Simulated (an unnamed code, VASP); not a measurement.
**InSe in VASP and in the unnamed code**

```
In Se
1.0
     2.00439    1.15723    8.42919
    -2.00439    1.15723    8.42919
     0.00000   -2.31447    8.42919
In Se
2 2
Direct
  0.00119 0.00119 0.00119
  0.11100 0.11100 0.11100
  0.61735 0.61735 0.61735
  0.82816 0.82816 0.82816
```

Alike in both runs: functional PBEsol; k mesh 12 × 12 × 12; occupations gaussian, width 0.01 eV; no spin polarisation.

The unnamed code relaxed the structure, and its values are those at the end. VASP's run is a single point on that final structure, the one shown.

|  | VASP | unnamed code |
| --- | --- | --- |
| version | VASP 6.6.1 | unnamed code |
| potentials or method | VASP PAW PBE potentials, release 64 (In_d, Se) | scalar-relativistic, plane waves, PAW |
| plane-wave cutoff (eV) | 520 | 420 |
| valence electrons in the cell | 38 | 58 |

The unnamed code gave:

- gap on the k mesh at the Fermi level (eV): 0.37
- least direct gap on the mesh (eV): 0.37
- pressure (GPa): 0.0
- rms of the force components (eV/Å): 0.000

**Question.** What did VASP give for the same quantities?

**Answer.** gap on the k mesh at the Fermi level (eV): 0.36; least direct gap on the mesh (eV): 0.36; pressure (GPa): 0.1; rms of the force components (eV/Å): 0.011.

VASP's potentials were made for PBE, not for PBEsol. VASP's potentials hold 38 valence electrons a cell and the unnamed code's 58, so a difference there can come from the potentials and not from the codes.

How long it took:

|  | VASP | unnamed code |
| --- | --- | --- |
| wall time | not given | 7.1 min |
| run on | 1 core | 1 thread |
| processor | Intel Xeon Platinum 8259CL (Skylake/Cascade Lake) | Intel Xeon Platinum 8259CL (Skylake/Cascade Lake) |
| launch command | `mpirun -np 1 vasp_std > vasp.out` | `dft run input.yaml --threads 1 --pin off --max-ram 2560MiB --backend cpu --events-out ev --progress --plain --runs-dir out` |

Each run was timed once on a host shared with other jobs, which can slow it. The unnamed code's time covers its whole relaxation, of 7 steps. The unnamed code was a development build. These times show the scale of the cost.
